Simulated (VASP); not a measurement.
# NiO2 (P-3m1) in VASP: notebook

NiO2 is run at these levels: PBEsol; tasks: single point.

Program: VASP 6.6.1. These are calculated values, not measurements. Logs are shortened: lines on timing, memory, paths and dates and some standing lists are left out, and cuts for length are marked.

**1. The cell of the first run**

It takes space group P-3m1 (No. 164, trigonal). The conventional cell has a = 2.803 Å, b = 2.803 Å, c = 4.906 Å, α = 90.00°, β = 90.00°, γ = 120.00°. Within 2.4 Å of Ni (site symmetry -3m) lie 6 O at 1.78 Å. Within 2.4 Å of O (site symmetry 3m) lie 3 Ni at 1.78 Å and 3 O at 2.19 Å.

**2. Single point, PBEsol**

Input file INCAR:

```
SYSTEM = NiO2
ALGO = Normal
EDIFF = 1E-6
ENCUT = 700
GGA = PS
GGA_COMPAT = .False.
ISIF = 2
ISMEAR = 0
LASPH = .True.
LCHARG = .True.
LELF = .True.
LREAL = .False.
LVHAR = .True.
LWAVE = .False.
NBANDS = 22
NELM = 120
PREC = Accurate
SIGMA = 0.05
```

Input file KPOINTS:

```
k-points
0
Gamma
  12 12 6
  0 0 0
```

Input file POSCAR:

```
NiO2
1.0
    2.8028105550      0.0000000000      0.0000000000
   -1.4014052775      2.4273051426      0.0000000000
    0.0000000000      0.0000000000      4.9060395955
Ni O
1 2
Direct
    0.0000000000      0.0000000000      0.5000000000
    0.6666666667      0.3333333333      0.6499533987
    0.3333333333      0.6666666667      0.3500466013
```

Potentials or basis: VASP PAW PBE potentials, release 64 (Ni_sv_GW, O).

The run is started by

```sh
> cat potpaw_PBE.64/Ni_sv_GW/POTCAR potpaw_PBE.64/O/POTCAR > POTCAR
> mpirun -np 1 vasp_std > vasp.out
```

OUTCAR:

```text
SYSTEM = NiO2
   EDIFF = 1E-6
   ENCUT = 700
   GGA = PS
   ISIF = 2
   ISMEAR = 0
   LASPH = .True.
   LREAL = .False.
   NELM = 120
   PREC = Accurate

 ion  position               nearest neighbor table
   1  0.000  0.000  0.500-   2 1.78   3 1.78   3 1.78   2 1.78   2 1.78   3 1.78
   2  0.667  0.333  0.650-   1 1.78   1 1.78   1 1.78
   3  0.333  0.667  0.350-   1 1.78   1 1.78   1 1.78

  LATTYP: Found a hexagonal cell.
 ALAT       =     2.8028105550
 C/A-ratio  =     1.7504000000

  Lattice vectors:

 A1 = (   2.8028105550,   0.0000000000,   0.0000000000)
 A2 = (  -1.4014052775,   2.4273051426,   0.0000000000)
 A3 = (   0.0000000000,   0.0000000000,   4.9060395955)

Analysis of symmetry for initial positions (statically):
=====================================================================
 Subroutine PRICEL returns:
 Original cell was already a primitive cell.

 Routine SETGRP: Setting up the symmetry group for a
 hexagonal supercell.

 Subroutine GETGRP returns: Found 12 space group operations
 (whereof 12 operations were pure point group operations)
 out of a pool of 24 trial point group operations.

The static configuration has the point symmetry D_3d.

Analysis of symmetry for dynamics (positions and initial velocities):
=====================================================================
 Subroutine PRICEL returns:
 Original cell was already a primitive cell.

 Routine SETGRP: Setting up the symmetry group for a
 hexagonal supercell.

 Subroutine GETGRP returns: Found 12 space group operations
 (whereof 12 operations were pure point group operations)
 out of a pool of 24 trial point group operations.

The dynamic configuration has the point symmetry D_3d.

 Subroutine INISYM returns: Found 12 space group operations
 (whereof 12 operations are pure point group operations),
 and found     1 'primitive' translations

----------------------------------------------------------------------------------------

                                     Primitive cell

  volume of cell :      33.3771

  direct lattice vectors                    reciprocal lattice vectors
     2.802810555  0.000000000  0.000000000     0.356784727  0.205989758  0.000000000
    -1.401405278  2.427305143  0.000000000     0.000000000  0.411979517  0.000000000
     0.000000000  0.000000000  4.906039596     0.000000000  0.000000000  0.203830397

  length of vectors
     2.802810555  2.802810555  4.906039596     0.411979517  0.411979517  0.203830397

  position of ions in fractional coordinates (direct lattice)
     0.000000000  0.000000000  0.500000000
     0.666666667  0.333333333  0.649953399
     0.333333333  0.666666667  0.350046601

  ion indices of the primitive-cell ions
   primitive index   ion index
                 1           1
                 2           2
                 3           3

----------------------------------------------------------------------------------------

 KPOINTS: k-points

Automatic generation of k-mesh.
 Grid dimensions read from file:
 generate k-points for:   12   12    6

 Generating k-lattice:

  Cartesian coordinates                     Fractional coordinates (reciprocal lattice)
     0.029732061  0.017165813  0.000000000     0.083333333  0.000000000  0.000000000
     0.000000000  0.034331626  0.000000000     0.000000000  0.083333333  0.000000000
     0.000000000  0.000000000  0.033971733     0.000000000  0.000000000  0.166666667

  Length of vectors
     0.034331626  0.034331626  0.033971733

  Shift w.r.t. Gamma in fractional coordinates (k-lattice)
     0.000000000  0.000000000  0.000000000

 Subroutine IBZKPT returns following result:
 ===========================================

 Found    100 irreducible k-points:

 Following reciprocal coordinates:
            Coordinates               Weight
  0.000000  0.000000  0.000000      1.000000
  0.083333  0.000000  0.000000      6.000000
  0.166667  0.000000  0.000000      6.000000
  0.250000  0.000000  0.000000      6.000000
  0.333333  0.000000  0.000000      6.000000
  0.416667  0.000000  0.000000      6.000000
[... 16 lines left out ...]
  0.166667  0.000000  0.166667      6.000000
  0.000000  0.166667  0.166667      6.000000
 [... further k-points ...]
   k-points           NKPTS =    100   k-points in BZ     NKDIM =    100   number of bands    NBANDS=     22
   number of dos      NEDOS =    301   number of ions     NIONS =      3
   total plane-waves  NPLWV =  24192
   dimension x,y,z NGX =    24 NGY =   24 NGZ =   42
   dimension x,y,z NGXF=    48 NGYF=   48 NGZF=   84
   ions per type =               1   2
   NGX,Y,Z   is equivalent  to a cutoff of  14.24, 14.24, 14.23 a.u.
   NGXF,Y,Z  is equivalent  to a cutoff of  28.47, 28.47, 28.46 a.u.
 SYSTEM =  NiO2
   PREC   = accura    normal or accurate (medium, high low for compatibility)
   ISTART =      0    job   : 0-new  1-cont  2-samecut
   ICHARG =      2    charge: 1-file 2-atom 10-const
   ISPIN  =      1    spin polarized calculation?
   LNONCOLLINEAR =      F non collinear calculations
   LSORBIT =      F    spin-orbit coupling
   LASPH  =      T    aspherical Exc in radial PAW
   ENCUT  =  700.0 eV  51.45 Ry    7.17 a.u.   6.05  6.05 10.58*2*pi/ulx,y,z
   NELM   =    120;   NELMIN=  2; NELMDL= -5     # of ELM steps
   EDIFF  = 0.1E-05   stopping-criterion for ELM
   LREAL  =      F    real-space projection
   EDIFFG = 0.1E-04   stopping-criterion for IOM
   NSW    =      0    number of steps for IOM
   IBRION =     -1    ionic relax: 0-MD 1-quasi-New 2-CG
   NFREE  =      0    steps in history (QN), initial steepest desc. (CG)
   ISIF   =      2    stress and relaxation
   ISYM   =      2    0-nonsym 1-usesym 2-fastsym
   POTIM  = 0.5000    time-step for ionic-motion
   TEBEG  =    0.0;   TEEND  =   0.0 temperature during run
   PSTRESS=    0.0 pullay stress
   NELECT =      30.0000    total number of electrons
   NUPDOWN=      -1.0000    fix difference up-down
   EMIN   =  10.00;   EMAX   =-10.00  energy-range for DOS
   EFERMI =   0.00;   METHOD = LEGACY
   ISMEAR =     0;   SIGMA  =   0.05  broadening in eV -4-tet -1-fermi 0-gaus
   EFERMI_NEDOS =   21; number of points for ismear=-14 and -15
   IALGO  =     38    algorithm
   IMIX   =      4    mixing-type and parameters
     AMIX     =   0.40;   BMIX     =  1.00
     AMIX_MAG =   1.60;   BMIX_MAG =  1.00
  volume/ion in A,a.u.               =      11.13        75.08
  Fermi-wavevector in a.u.,A,eV,Ry     =   1.579909  2.985596 33.961690  2.496114
  Thomas-Fermi vector in A             =   2.680217
   LORBIT       =      0    0 simple, 1 ext, 2 COOP (PROOUT), +10 PAW based schemes
   GGA     = PS    functional components
   LHFCALC =     F    Hartree Fock is set to
   AEXX    =    0.0000 exact exchange contribution
   IVDW    =     0    specifies the selected vdW correction
   LEPSILON=     F    determine dielectric tensor
   LRPA    =     F    only Hartree local field effects (RPA)
 non-spin polarized calculation
 Gauss-broadening in eV      SIGMA  =   0.05
  energy-cutoff  :      700.00
  volume of cell :       33.38
 maximum number of plane-waves:      1422
   NGX = 13   NGY = 13   NGZ = 21

 number of electron      29.9999995 magnetization

 Free energy of the ion-electron system (eV)
  ---------------------------------------------------
  ext. energy  EPLUGINS =         0.00000000
  ---------------------------------------------------
  free energy    TOTEN  =       -19.02709373 eV

  energy without entropy =      -19.02709373  energy(sigma->0) =      -19.02709373

 E-fermi :   2.3040     XC(G=0): -10.3592

 val. band max:        2.0972983549   @ k =   0.0000   0.0000   0.5000
 cond. band min:       2.9727001337   @ k =   0.3333   0.0000   0.3333
 fundamental gap:      0.8754017788
 Fermi energy:         2.3039658414

 k-point     1 :       0.0000    0.0000    0.0000
  band No.  band energies     occupation
      1    -102.4246      2.00000
      2     -63.1636      2.00000
      3     -63.1636      2.00000
      4     -62.4571      2.00000
      5     -19.4029      2.00000
      6     -15.1617      2.00000
[... 14 lines left out ...]
     21      21.0796      0.00000
     22      21.0827      0.00000

 k-point     2 :       0.0833    0.0000    0.0000
  band No.  band energies     occupation
      1    -102.4243      2.00000
      2     -63.1677      2.00000
      3     -63.1645      2.00000
      4     -62.4567      2.00000
      5     -19.2936      2.00000
      6     -15.2206      2.00000
[... 14 lines left out ...]
     21      20.5088      0.00000
     22      21.4083      0.00000

 k-point     3 :       0.1667    0.0000    0.0000
  band No.  band energies     occupation
      1    -102.4234      2.00000
      2     -63.1790      2.00000
      3     -63.1672      2.00000
      4     -62.4552      2.00000
      5     -18.9790      2.00000
      6     -15.3872      2.00000
[... 14 lines left out ...]
     21      19.4234      0.00000
     22      21.3290      0.00000

 k-point     4 :       0.2500    0.0000    0.0000
  band No.  band energies     occupation
      1    -102.4222      2.00000
      2     -63.1943      2.00000
      3     -63.1709      2.00000
      4     -62.4533      2.00000
      5     -18.4995      2.00000
      6     -15.6362      2.00000
[... 14 lines left out ...]
     21      18.4965      0.00000
     22      20.3907      0.00000

 k-point     5 :       0.3333    0.0000    0.0000
  band No.  band energies     occupation
      1    -102.4209      2.00000
      2     -63.2094      2.00000
      3     -63.1745      2.00000
      4     -62.4513      2.00000
      5     -17.9230      2.00000
      6     -15.9421      2.00000
[... 417 lines left out ...]
 k-point    22 :       0.0000    0.0833    0.1667
  band No.  band energies     occupation
      1    -102.4243      2.00000
      2     -63.1677      2.00000
      3     -63.1645      2.00000
      4     -62.4567      2.00000
      5     -19.2896      2.00000
      6     -15.2315      2.00000
[... 14 lines left out ...]
     21      20.4355      0.00000
     22      21.4184      0.00000

 k-point    23 :       0.1667    0.0000    0.1667
  band No.  band energies     occupation
      1    -102.4235      2.00000
      2     -63.1790      2.00000
      3     -63.1672      2.00000
      4     -62.4553      2.00000
      5     -18.9752      2.00000
      6     -15.3958      2.00000
[... 14 lines left out ...]
     21      19.4559      0.00000
     22      21.6961      0.00000

 k-point    24 :       0.0000    0.1667    0.1667
  band No.  band energies     occupation
      1    -102.4235      2.00000
      2     -63.1790      2.00000
      3     -63.1672      2.00000
      4     -62.4553      2.00000
      5     -18.9751      2.00000
      6     -15.3963      2.00000
[... 14 lines left out ...]
     21      19.2336      0.00000
     22      21.5903      0.00000

 [... further k-points ...]

------------------------ aborting loop because EDIFF is reached ----------------------------------------

  FORCE on cell =-STRESS in cart. coord.  units (eV):
  Direction    XX          YY          ZZ          XY          YZ          ZX
  --------------------------------------------------------------------------------------
  -------------------------------------------------------------------------------------
  Total        6.1924182      6.1924182      5.8531257      0.0000000      0.0000000      0.0000000
  in kB      297.2498835    297.2498835    280.9630877      0.0000000      0.0000000      0.0000000
  external PRESSURE =     291.8209516 kB  Pullay stress =       0.0000000 kB

 VOLUME and BASIS-vectors are now :
 -----------------------------------------------------------------------------
  energy-cutoff  :      700.00
  volume of cell :       33.38
      direct lattice vectors                 reciprocal lattice vectors
     2.802810555  0.000000000  0.000000000     0.356784727  0.205989758  0.000000000
    -1.401405278  2.427305143  0.000000000     0.000000000  0.411979517  0.000000000
     0.000000000  0.000000000  4.906039596     0.000000000  0.000000000  0.203830397

 POSITION                                       TOTAL-FORCE (eV/Angst)
 -----------------------------------------------------------------------------------
      0.00000      0.00000      2.45302         0.000000      0.000000      0.000000
      1.40141      0.80910      3.18870        -0.000000     -0.000000      4.118394
     -0.00000      1.61820      1.71734        -0.000000      0.000000     -4.118394
 -----------------------------------------------------------------------------------
    total drift:                               -0.000000     -0.000000     -0.000000

  FREE ENERGIE OF THE ION-ELECTRON SYSTEM (eV)
  ---------------------------------------------------
  free  energy   TOTEN  =       -19.0270937314 eV

  energy  without entropy=      -19.0270937314  energy(sigma->0) =      -19.02709373
```

It took 43 s on 1 thread of Intel Xeon 6975P-C (Granite Rapids), shared host; peak memory 0.26 GiB.

What came out:

```yaml
Free_energy: -19.0271 eV
Pressure: 29.2 GPa
Largest_force: 4.118 eV/Å
Band_gap_on_the_k_mesh: 0.88 eV (least direct gap 1.42 eV)
```

Forces in eV/Å, atoms in the order of the input:
```
Ni   0.000  0.000  0.000
O    0.000  0.000  4.118
O    0.000  0.000 -4.118
```

Stress tensor (GPa, compression positive):
```
29.72  0.00  0.00
 0.00 29.72  0.00
 0.00  0.00 28.10
```

Levels at points of the mesh, in eV from the valence-band top:
| k point | band 13 | band 14 | band 15 | band 16 | band 17 | band 18 |
| --- | --- | --- | --- | --- | --- | --- |
| (0.00, 0.00, 0.00) | -1.87 | -1.87 | -0.13 | 2.50 | 2.50 | 6.84 |
| (0.50, 0.00, 0.00) | -2.38 | -1.94 | -1.17 | 1.30 | 2.52 | 11.96 |
| (0.00, 0.00, 0.50) | -1.87 | -1.87 | 0.00 | 2.51 | 2.51 | 8.12 |
| (0.50, 0.00, 0.50) | -2.36 | -1.74 | -1.20 | 1.28 | 2.50 | 10.94 |

Caveat: the cell stands under pressure; the PAW data sets were made with another functional, which shifts forces and pressure a little; the run has no spin polarisation. Spin polarisation is off, so any magnetic state and its effect on volume and gap are missing.

**3. Single point, PBEsol**

Input file INCAR:

```
PREC = Accurate
ENCUT = 700
EDIFF = 1E-6
ISMEAR = 0
SIGMA = 0.05
LREAL = F
LASPH = T
NELM = 120
ALGO = Normal
ISIF = 2
LWAVE = F
LCHARG = T
GGA = PS
LELF = T
LVHAR = T
NBANDS = 22
GGA_COMPAT = F
```

Input file KPOINTS:

```
regular mesh
0
Gamma
  12 12 6
```

Input file POSCAR:

```
NiO2
1.0
    2.8221285779      0.0000000000      0.0000000000
   -1.4110642890      2.4440350412      0.0000000000
    0.0000000000      0.0000000000      4.8391038725
Ni O
1 2
Direct
    0.0000000000      0.0000000000      0.5000000000
    0.6666666667      0.3333333333      0.6373845568
    0.3333333333      0.6666666667      0.3626154432
```

Potentials or basis: VASP PAW PBE potentials, release 64 (Ni_sv_GW, O).

The run is started by

```sh
> cat potpaw_PBE.64/Ni_sv_GW/POTCAR potpaw_PBE.64/O/POTCAR > POTCAR
> mpirun -np 1 vasp_std > vasp.out
```

Wall time 46 s (1 thread of Intel Xeon 6975P-C (Granite Rapids), shared host); peak memory 0.26 GiB.

The run converged. Its results:

- Free energy: -18.4565 eV
- Pressure: 38.9 GPa
- Largest force: 5.389 eV/Å
- Band gap on the k mesh: 0.75 eV (least direct gap 1.17 eV)

Forces in eV/Å, atoms in the order of the input:
```
Ni   0.000  0.000  0.000
O    0.000  0.000  5.389
O    0.000  0.000 -5.389
```

Stress tensor (GPa, compression positive):
```
41.74  0.00  0.00
 0.00 41.74  0.00
 0.00  0.00 33.30
```

Levels at points of the mesh, in eV from the valence-band top:
| k point | band 11 | band 12 | band 13 | band 14 | band 15 | band 16 | band 17 | band 18 | band 19 | band 20 |
| --- | --- | --- | --- | --- | --- | --- | --- | --- | --- | --- |
| (0.00, 0.00, 0.00) | -2.86 | -2.39 | -2.05 | -2.05 | -0.10 | 2.47 | 2.47 | 6.43 | 11.14 | 14.34 |
| (0.50, 0.00, 0.00) | -4.30 | -2.79 | -2.59 | -1.77 | -1.13 | 1.10 | 2.62 | 11.40 | 11.66 | 13.56 |
| (0.00, 0.00, 0.50) | -2.86 | -2.86 | -2.05 | -2.05 | 0.00 | 2.48 | 2.48 | 7.59 | 10.17 | 12.91 |
| (0.50, 0.00, 0.50) | -4.25 | -2.79 | -2.56 | -1.58 | -1.16 | 1.08 | 2.61 | 10.37 | 12.05 | 14.47 |

Caveat: the stress differs along the axes, from 33 to 42 GPa; the PAW data sets were made with another functional, which shifts forces and pressure a little; the run has no spin polarisation. A k mesh can miss the band edges.
